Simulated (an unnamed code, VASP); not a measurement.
# PtS2 in VASP and in the unnamed code

Contents of POSCAR:

```
PtS2
1.0
    3.5526415803      0.0000000000      0.0000000000
   -1.7763207902      3.0766778591      0.0000000000
    0.0000000000      0.0000000000      5.1227110450
Pt S
1 2
Direct
    0.0000000000      0.0000000000      0.0000000000
    0.3333333333      0.6666666667      0.2392599773
    0.6666666667      0.3333333333      0.7607400227
```

Contents of INCAR.step1:

```
SYSTEM = PtS2
PREC = Accurate
ENCUT = 520
EDIFF = 1E-5
ISMEAR = 0
SIGMA = 0.01
LREAL = .False.
LASPH = .True.
NELM = 60
ALGO = Normal
ISIF = 2
LWAVE = .True.
GGA = PE
NBANDS = 18
```

The input INCAR.step2:

```
SYSTEM = PtS2
PREC = Accurate
ENCUT = 520
EDIFF = 1E-7
ISMEAR = 0
SIGMA = 0.01
LREAL = .False.
LASPH = .True.
NELM = 60
ALGO = Normal
ISIF = 2
LWAVE = .False.
LCHARG = .True.
GGA = PE
LHFCALC = .True.
AEXX = 0.3
HFSCREEN = 0.1
PRECFOCK = Normal
LELF = .True.
LVHAR = .True.
ISTART = 1
NBANDS = 18
```

File KPOINTS:

```
Automatic mesh
0
Gamma
  6 6 2
  0 0 0
```

Input for the unnamed code:

```yaml
crystal:
  lattice:
    - [3.5526415803, 0.0, 0.0]
    - [-1.7763207902, 3.0766778591, 0.0]
    - [0.0, 0.0, 5.122711045]
  atoms:
    - { symbol: Pt, position: [0.0, 0.0, 0.0] }
    - { symbol: S, position: [0.3333333333, 0.6666666667, 0.2392599773] }
    - { symbol: S, position: [0.6666666667, 0.3333333333, 0.7607400227] }
kpoints:
  mp_grid: { grid: [6, 6, 2] }
hamiltonian:
  xc: { exchange: pbe, correlation: pbe, exx: { coeff: 0.3, omega: 0.1 } }
scf:
  occupations: { method: fixed }
  n_extra_bands: 4
output:
  forces: true
  stress: true
  eigenvalues: true
```

Alike in both runs: task single point; functional PBE-based screened hybrid with a share of 0.3 of exact exchange and HFSCREEN = 0.1; k mesh 6 × 6 × 2; no spin polarisation.

|  | VASP | unnamed code |
| --- | --- | --- |
| version | VASP 6.6.1 | unnamed code |
| potentials or method | VASP PAW PBE potentials, release 64 (Pt, S) | plane waves |
| plane-wave cutoff (eV) | 520 | 420 |
| occupations | gaussian, width 0.01 eV | fixed |
| valence electrons in the cell | 22 | 30 |

The unnamed code gave:

| Property | Result |
| --- | --- |
| gap on the k mesh at the Fermi level (eV) | 1.93 |
| pressure (GPa) | -2.2 |
| traceless stress, the component that is largest in VASP (GPa) | 1.40 |
| rms of the force components (eV/Å) | 0.234 |

Question: Estimate VASP's values.

Answer: gap on the k mesh at the Fermi level (eV): 1.88; pressure (GPa): -2.6; traceless stress, the component that is largest in VASP (GPa): 1.58; rms of the force components (eV/Å): 0.242.

VASP's potentials were made for PBE, not for PBE-based screened hybrid. Atom by atom the forces differ by 0.008 eV/Å (rms over components). VASP's potentials hold 22 valence electrons a cell and the unnamed code's 30, so a difference there can come from the potentials and not from the codes. The unnamed code's warnings: stress exchange threshold loose, stress scf threshold loose.

The k mesh is coarse, so the values compare programs but aren't converged. Neither program's run includes spin-orbit coupling.

Time and hardware:

- unnamed code: 17 s of wall time on 4 threads of an Arm Neoverse N1, started by `dft run input.yaml --threads 4 --pin off --max-ram 3686MiB --backend cpu --events-out ev --progress --plain --runs-dir out`.

Each run was timed once on a shared host, so it is rough. A run may also have computed things that aren't shown. The unnamed code was a development build. These times show the scale of the cost.
